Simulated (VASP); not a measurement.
Sn3As: relaxation of cell and atoms with PBE

Sn3As:

```
Sn As
1.0
     4.67633    0.00000    0.00000
     0.00000    4.67633    0.00000
     0.00000    0.00000    4.67633
Sn As
3 1
Direct
  0.50000 0.00000 0.50000
  0.00000 0.50000 0.50000
  0.50000 0.50000 0.00000
  0.00000 0.00000 0.00000
```

The cell was generated, and may not be a known phase.

```yaml
Program: VASP 6.6.1
Task: relaxation of cell and atoms
Functional: PBE
Potentials_or_basis: VASP PAW PBE potentials, release 64 (Sn_d, As)
Cutoff: 600 eV
k_mesh: 10 × 10 × 10
Occupations: gaussian, width 0.1 eV
Spin: no spin polarisation
Dipole_correction: no
Further_INCAR_settings: ALGO = Fast; EDIFF = 1e-06; IBRION = 2; EDIFFG = -0.01; NSW = 100; ISIF = 3
```

The relaxed volume is 25.86 Å³/atom, the relaxed cell is a = 4.694 Å, b = 4.694 Å, c = 4.694 Å, α = 90.00°, β = 90.00°, γ = 90.00° and the space group after relaxing (to 0.1 Å) is Pm-3m (No. 221). The energy gained by relaxing is 0.6 meV/atom, the ionic steps are 3 and the pressure after relaxing is 0.0 GPa. The band gap on the k mesh is zero (an odd number of electrons rules out a gap without spin polarisation).

The path:
```csv
step,energy change (eV),largest force (eV/Å),pressure (GPa),volume (Å³)
1,0.0000,0.0000,0.63,102.26
2,-0.0022,0.0000,-0.16,103.76
3,-0.0023,0.0000,0.00,103.45
```

Final structure:
```cif
data_structure
_symmetry_space_group_name_H-M 'P 1'
_symmetry_Int_Tables_number 1
_cell_length_a 4.6944
_cell_length_b 4.6944
_cell_length_c 4.6944
_cell_angle_alpha 90.000
_cell_angle_beta 90.000
_cell_angle_gamma 90.000
_cell_volume 103.45
loop_
_atom_site_label
_atom_site_type_symbol
_atom_site_fract_x
_atom_site_fract_y
_atom_site_fract_z
_atom_site_occupancy
Sn1 Sn 0.50000 0.00000 0.50000 1
Sn2 Sn 0.00000 0.50000 0.50000 1
Sn3 Sn 0.50000 0.50000 0.00000 1
As1 As 0.00000 0.00000 0.00000 1
```

Levels at points of the mesh, in eV from the Fermi level:
| k point | band 19 | band 20 | band 21 | band 22 | band 23 | band 24 | band 25 | band 26 | band 27 | band 28 |
| --- | --- | --- | --- | --- | --- | --- | --- | --- | --- | --- |
| (0.00, 0.00, 0.00) | -4.79 | -3.99 | -3.99 | -3.99 | 0.85 | 0.85 | 0.85 | 2.38 | 2.38 | 2.38 |
| (0.50, 0.00, 0.00) | -4.36 | -2.47 | -2.47 | -1.83 | -1.83 | -0.99 | -0.13 | 2.46 | 2.67 | 2.93 |
| (0.50, 0.50, 0.00) | -7.87 | -1.93 | -1.38 | -1.19 | -1.19 | -0.61 | 0.07 | 0.11 | 0.11 | 4.09 |
| (0.50, 0.50, 0.50) | -6.84 | -4.97 | -4.97 | -4.97 | -4.89 | 3.47 | 3.47 | 3.47 | 6.09 | 6.10 |

It took 11 min on 1 thread of Intel Xeon 8259CL, on a shared host, peak memory 0.36 GiB.

Caveat: spin-orbit coupling is left out, which moves the levels of the heavy elements.
